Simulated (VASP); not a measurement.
# ZrTiN (P4/nmm) in VASP: single point with PBE

Aim: the single point of ZrTiN with PBE.

Program: VASP 6.6.1. These are calculated values, not measurements. Logs are shortened: lines on timing, memory, paths and dates and some standing lists are left out, and cuts for length are marked.

## Step 1: The cell of the first run

Symmetry: P4/nmm, No. 129, tetragonal system. The conventional cell has a = 3.252 Å, b = 3.252 Å, c = 8.053 Å, α = 90.00°, β = 90.00°, γ = 90.00°. Zr (site symmetry 4mm) has 5 N at 2.27 to 2.30 Å within 3.0 Å. Within 2.8 Å of Ti (site symmetry 4mm) lie 1 N at 2.06 Å and 4 Ti at 2.79 Å. Within 2.7 Å of N (site symmetry 4mm) lie 1 Ti at 2.06 Å and 5 Zr at 2.27 to 2.30 Å.

## Step 2: Single point, PBE

File POSCAR:

```
ZrTiN
1.0
    3.2522565394      0.0000000000      0.0000000000
    0.0000000000      3.2522565394      0.0000000000
    0.0000000000      0.0000000000      8.0530013087
Zr Ti N
2 2 2
Direct
    0.0000000000      0.5000000000      0.6356319049
    0.5000000000      0.0000000000      0.3643680951
    0.0000000000      0.5000000000      0.0983077683
    0.5000000000      0.0000000000      0.9016922317
    0.0000000000      0.5000000000      0.3540268839
    0.5000000000      0.0000000000      0.6459731161
```

File INCAR.step1:

```
SYSTEM = ZrTiN
PREC = Accurate
ENCUT = 520
EDIFF = 1E-6
ISMEAR = 0
SIGMA = 0.1
LREAL = .FALSE.
LASPH = .TRUE.
NELM = 60
ALGO = Normal
ISIF = 2
LWAVE = .FALSE.
LCHARG = .TRUE.
LMAXMIX = 4
GGA = PE
NBANDS = 38
```

File KPOINTS.step1:

```
regular mesh
0
G
  12 12 6
  0 0 0
```

File INCAR.step2:

```
SYSTEM = ZrTiN
PREC = Accurate
ENCUT = 520
EDIFF = 1E-6
ISMEAR = -5
SIGMA = 0.1
LREAL = .FALSE.
LASPH = .TRUE.
NELM = 60
ALGO = Normal
ISIF = 2
LWAVE = .FALSE.
LCHARG = .FALSE.
LMAXMIX = 4
GGA = PE
LORBIT = 11
NBANDS = 38
NEDOS = 1001
ICHARG = 11
```

File KPOINTS.step2:

```
regular mesh
0
G
  18 18 9
  0 0 0
```

Potentials or basis: VASP PAW PBE potentials, release 64 (Zr_sv, Ti_sv, N).

Run with:

```console
cat potpaw_PBE.64/Zr_sv/POTCAR potpaw_PBE.64/Ti_sv/POTCAR potpaw_PBE.64/N/POTCAR > POTCAR
cp INCAR.step1 INCAR
cp KPOINTS.step1 KPOINTS
mpirun -np 1 vasp_std > vasp.out
cp INCAR.step2 INCAR
cp KPOINTS.step2 KPOINTS
mpirun -np 1 vasp_std > vasp.out
```

OUTCAR:

```text
SYSTEM = ZrTiN
   PREC = Accurate
   ENCUT = 520
   EDIFF = 1E-6
   ISMEAR = -5
   LREAL = .FALSE.
   LASPH = .TRUE.
   NELM = 60
   ISIF = 2
   GGA = PE
   LORBIT = 11
   ICHARG = 11

 ion  position               nearest neighbor table
   1  0.000  0.500  0.636-   5 2.27   6 2.30   6 2.30   6 2.30   6 2.30   4 3.14   4 3.14   4 3.14
                             4 3.14   2 3.17   2 3.17   2 3.17   2 3.17
   2  0.500  0.000  0.364-   6 2.27   5 2.30   5 2.30   5 2.30   5 2.30   3 3.14   3 3.14   3 3.14
                             3 3.14   1 3.17   1 3.17   1 3.17   1 3.17
   3  0.000  0.500  0.098-   5 2.06   4 2.79   4 2.79   4 2.79   4 2.79   2 3.14   2 3.14   2 3.14
                             2 3.14
   4  0.500  0.000  0.902-   6 2.06   3 2.79   3 2.79   3 2.79   3 2.79   1 3.14   1 3.14   1 3.14
                             1 3.14
   5  0.000  0.500  0.354-   3 2.06   1 2.27   2 2.30   2 2.30   2 2.30   2 2.30
   6  0.500  0.000  0.646-   4 2.06   2 2.27   1 2.30   1 2.30   1 2.30   1 2.30

  LATTYP: Found a simple tetragonal cell.
 ALAT       =     3.2522565394
 C/A-ratio  =     2.4761273323

  Lattice vectors:

 A1 = (   3.2522565394,   0.0000000000,   0.0000000000)
 A2 = (   0.0000000000,   3.2522565394,   0.0000000000)
 A3 = (   0.0000000000,   0.0000000000,   8.0530013087)

Analysis of symmetry for initial positions (statically):
=====================================================================
 Subroutine PRICEL returns:
 Original cell was already a primitive cell.

 Routine SETGRP: Setting up the symmetry group for a
 simple tetragonal supercell.

 Subroutine GETGRP returns: Found 16 space group operations
 (whereof  8 operations were pure point group operations)
 out of a pool of 16 trial point group operations.

The static configuration has the point symmetry D_2d.
 The point group associated with its full space group is D_4h.

Analysis of symmetry for dynamics (positions and initial velocities):
=====================================================================
 Subroutine PRICEL returns:
 Original cell was already a primitive cell.

 Routine SETGRP: Setting up the symmetry group for a
 simple tetragonal supercell.

 Subroutine GETGRP returns: Found 16 space group operations
 (whereof  8 operations were pure point group operations)
 out of a pool of 16 trial point group operations.

The dynamic configuration has the point symmetry D_2d.
 The point group associated with its full space group is D_4h.

 Subroutine INISYM returns: Found 16 space group operations
 (whereof  8 operations are pure point group operations),
 and found     1 'primitive' translations

----------------------------------------------------------------------------------------

                                     Primitive cell

  volume of cell :      85.1780

  direct lattice vectors                    reciprocal lattice vectors
     3.252256539  0.000000000  0.000000000     0.307478819  0.000000000  0.000000000
     0.000000000  3.252256539  0.000000000     0.000000000  0.307478819  0.000000000
     0.000000000  0.000000000  8.053001309     0.000000000  0.000000000  0.124177305

  length of vectors
     3.252256539  3.252256539  8.053001309     0.307478819  0.307478819  0.124177305

  position of ions in fractional coordinates (direct lattice)
     0.000000000  0.500000000  0.635631905
     0.500000000  0.000000000  0.364368095
     0.000000000  0.500000000  0.098307768
     0.500000000  0.000000000  0.901692232
     0.000000000  0.500000000  0.354026884
     0.500000000  0.000000000  0.645973116

  ion indices of the primitive-cell ions
   primitive index   ion index
                 1           1
                 2           2
                 3           3
                 4           4
                 5           5
                 6           6

----------------------------------------------------------------------------------------

 KPOINTS: regular mesh

Automatic generation of k-mesh.
 Grid dimensions read from file:
 generate k-points for:   18   18    9

 Generating k-lattice:

  Cartesian coordinates                     Fractional coordinates (reciprocal lattice)
     0.017082157  0.000000000  0.000000000     0.055555556  0.000000000  0.000000000
     0.000000000  0.017082157  0.000000000     0.000000000  0.055555556  0.000000000
     0.000000000  0.000000000  0.013797478     0.000000000  0.000000000  0.111111111

  Length of vectors
     0.017082157  0.017082157  0.013797478

  Shift w.r.t. Gamma in fractional coordinates (k-lattice)
     0.000000000  0.000000000  0.000000000

 TETIRR: Found   4383 inequivalent tetrahedra from    17496

 Subroutine IBZKPT returns following result:
 ===========================================

 Found    275 irreducible k-points:

 Following reciprocal coordinates:
            Coordinates               Weight
  0.000000  0.000000  0.000000      1.000000
  0.055556  0.000000  0.000000      4.000000
  0.111111  0.000000  0.000000      4.000000
  0.166667  0.000000  0.000000      4.000000
  0.222222  0.000000  0.000000      4.000000
  0.277778  0.000000  0.000000      4.000000
[... 16 lines left out ...]
  0.277778  0.111111  0.000000      8.000000
  0.333333  0.111111  0.000000      8.000000
 [... further k-points ...]
   k-points           NKPTS =    275   k-points in BZ     NKDIM =    275   number of bands    NBANDS=     38
   number of dos      NEDOS =   1001   number of ions     NIONS =      6
   total plane-waves  NPLWV =  34560
   dimension x,y,z NGX =    24 NGY =   24 NGZ =   60
   dimension x,y,z NGXF=    48 NGYF=   48 NGZF=  120
   ions per type =               2   2   2
   NGX,Y,Z   is equivalent  to a cutoff of  12.27, 12.27, 12.39 a.u.
   NGXF,Y,Z  is equivalent  to a cutoff of  24.54, 24.54, 24.77 a.u.
 SYSTEM =  ZrTiN
   PREC   = accura    normal or accurate (medium, high low for compatibility)
   ISTART =      0    job   : 0-new  1-cont  2-samecut
   ICHARG =     11    charge: 1-file 2-atom 10-const
   ISPIN  =      1    spin polarized calculation?
   LNONCOLLINEAR =      F non collinear calculations
   LSORBIT =      F    spin-orbit coupling
   LASPH  =      T    aspherical Exc in radial PAW
   ENCUT  =  520.0 eV  38.22 Ry    6.18 a.u.   6.05  6.05 14.97*2*pi/ulx,y,z
   NELM   =     60;   NELMIN=  2; NELMDL=  0     # of ELM steps
   EDIFF  = 0.1E-05   stopping-criterion for ELM
   LREAL  =      F    real-space projection
[... 7 lines left out ...]
   TEBEG  =    0.0;   TEEND  =   0.0 temperature during run
   PSTRESS=    0.0 pullay stress
   NELECT =      58.0000    total number of electrons
   NUPDOWN=      -1.0000    fix difference up-down
   EMIN   =  10.00;   EMAX   =-10.00  energy-range for DOS
   EFERMI =   0.00;   METHOD = LEGACY
   ISMEAR =    -5;   SIGMA  =   0.10  broadening in eV -4-tet -1-fermi 0-gaus
   EFERMI_NEDOS =   21; number of points for ismear=-14 and -15
   IALGO  =     38    algorithm
   IMIX   =      4    mixing-type and parameters
     AMIX     =   0.40;   BMIX     =  1.00
     AMIX_MAG =   1.60;   BMIX_MAG =  1.00
  volume/ion in A,a.u.               =      14.20        95.80
  Fermi-wavevector in a.u.,A,eV,Ry     =   1.440263  2.721702 28.223335  2.074357
  Thomas-Fermi vector in A             =   2.559026
   LORBIT       =     11    0 simple, 1 ext, 2 COOP (PROOUT), +10 PAW based schemes
   GGA     = PE    functional components
   LHFCALC =     F    Hartree Fock is set to
   AEXX    =    0.0000 exact exchange contribution
   IVDW    =     0    specifies the selected vdW correction
   LEPSILON=     F    determine dielectric tensor
   LRPA    =     F    only Hartree local field effects (RPA)
 non-spin polarized calculation
 Fermi weights with tetrahedron method with Bloechl corrections
  energy-cutoff  :      520.00
  volume of cell :       85.18
 maximum number of plane-waves:      2322

 number of electron      58.0000010 magnetization

 Free energy of the ion-electron system (eV)
  ---------------------------------------------------
  ext. energy  EPLUGINS =         0.00000000
  ---------------------------------------------------
  free energy    TOTEN  =       -56.74503225 eV

  energy without entropy =      -56.74503225  energy(sigma->0) =      -56.74503225

 E-fermi :   9.7672     XC(G=0): -11.9412

 val. band max:        9.7885754924   @ k =   0.1111   0.0556   0.4444
 cond. band min:       9.7628642398   @ k =   0.3889   0.1111   0.2222
 fundamental gap:     -0.0257112526
 Fermi energy:         9.7672318840

 k-point     1 :       0.0000    0.0000    0.0000
  band No.  band energies     occupation
      1     -46.9740      2.00000
      2     -46.8494      2.00000
      3     -39.4200      2.00000
      4     -39.2996      2.00000
      5     -23.3544      2.00000
      6     -23.2077      2.00000
[... 30 lines left out ...]
     37      12.0966      0.00000
     38      12.1165      0.00000

 k-point     2 :       0.0556    0.0000    0.0000
  band No.  band energies     occupation
      1     -46.9727      2.00000
      2     -46.8500      2.00000
      3     -39.4177      2.00000
      4     -39.2991      2.00000
      5     -23.3547      2.00000
      6     -23.2195      2.00000
[... 30 lines left out ...]
     37      12.1499      0.00000
     38      12.3272      0.00000

 k-point     3 :       0.1111    0.0000    0.0000
  band No.  band energies     occupation
      1     -46.9691      2.00000
      2     -46.8520      2.00000
      3     -39.4111      2.00000
      4     -39.2978      2.00000
      5     -23.3558      2.00000
      6     -23.2460      2.00000
[... 30 lines left out ...]
     37      12.3053      0.00000
     38      12.6993      0.00000

 k-point     4 :       0.1667    0.0000    0.0000
  band No.  band energies     occupation
      1     -46.9631      2.00000
      2     -46.8552      2.00000
      3     -39.4006      2.00000
      4     -39.2961      2.00000
      5     -23.3581      2.00000
      6     -23.2773      2.00000
[... 30 lines left out ...]
     37      12.4941      0.00000
     38      12.7348      0.00000
[... 703 lines left out ...]
      4     -39.2920      2.00000
      5     -23.3613      2.00000
      6     -23.2990      2.00000
[... 30 lines left out ...]
     37      12.2521      0.00000
     38      12.6688      0.00000

 k-point    23 :       0.2778    0.1111    0.0000
  band No.  band energies     occupation
      1     -46.9422      2.00000
      2     -46.8669      2.00000
      3     -39.3641      2.00000
      4     -39.2909      2.00000
      5     -23.3665      2.00000
      6     -23.3278      2.00000
[... 30 lines left out ...]
     37      12.3690      0.00000
     38      12.8156      0.00000

 k-point    24 :       0.3333    0.1111    0.0000
  band No.  band energies     occupation
      1     -46.9322      2.00000
      2     -46.8736      2.00000
      3     -39.3485      2.00000
      4     -39.2915      2.00000
      5     -23.3732      2.00000
      6     -23.3521      2.00000
[... 30 lines left out ...]
     37      12.5995      0.00000
     38      12.9404      0.00000

 [... further k-points ...]
[... 5 lines left out ...]
  --------------------------------------------------------------------------------------
  -------------------------------------------------------------------------------------
  Total        0.0549350      0.0549350      0.0385800      0.0000000      0.0000000      0.0000000
  in kB        1.0333140      1.0333140      0.7256811      0.0000000      0.0000000      0.0000000
  external PRESSURE =       0.9307697 kB  Pullay stress =       0.0000000 kB

 VOLUME and BASIS-vectors are now :
 -----------------------------------------------------------------------------
  energy-cutoff  :      520.00
  volume of cell :       85.18
      direct lattice vectors                 reciprocal lattice vectors
     3.252256539  0.000000000  0.000000000     0.307478819  0.000000000  0.000000000
     0.000000000  3.252256539  0.000000000     0.000000000  0.307478819  0.000000000
     0.000000000  0.000000000  8.053001309     0.000000000  0.000000000  0.124177305

 POSITION                                       TOTAL-FORCE (eV/Angst)
 -----------------------------------------------------------------------------------
      0.00000      1.62613      5.11874        -0.000000      0.000000      0.044886
      1.62613      0.00000      2.93426         0.000000      0.000000     -0.044886
      0.00000      1.62613      0.79167        -0.000000     -0.000000     -0.038617
      1.62613      0.00000      7.26133         0.000000     -0.000000      0.038617
      0.00000      1.62613      2.85098         0.000000      0.000000      0.012838
      1.62613      0.00000      5.20202        -0.000000      0.000000     -0.012838
 -----------------------------------------------------------------------------------
    total drift:                                0.000000      0.000000      0.000000

  FREE ENERGIE OF THE ION-ELECTRON SYSTEM (eV)
  ---------------------------------------------------
  free  energy   TOTEN  =       -56.7450322515 eV

  energy  without entropy=      -56.7450322515  energy(sigma->0) =      -56.74503225

 total charge

# of ion       s       p       d       tot
------------------------------------------
    1        2.165   6.026   1.654   9.844
    2        2.165   6.026   1.654   9.844
    3        2.224   6.158   1.858  10.240
    4        2.224   6.158   1.858  10.240
    5        1.249   2.468   0.000   3.718
    6        1.249   2.468   0.000   3.718
--------------------------------------------------
tot         11.277  29.303   7.023  47.604
```

It took 16 min on 1 thread of Intel Xeon Platinum 8259CL at 2.50GHz (Skylake/Cascade Lake), shared host; peak memory 0.76 GiB.

Results:

- Valence electrons inside the program's atomic spheres: Zr 9.84; Ti 10.24; N 3.72

Levels at points of the mesh, in eV from the Fermi level:
```tsv
k point	band 27	band 28	band 29	band 30	band 31	band 32
(0.00, 0.00, 0.00)	-2.17	-1.12	-0.98	0.32	0.32	1.36
(0.50, 0.00, 0.00)	-0.56	-0.56	0.44	0.44	0.95	0.95
(0.50, 0.50, 0.00)	-1.51	-1.51	-0.07	-0.07	0.93	0.93
```
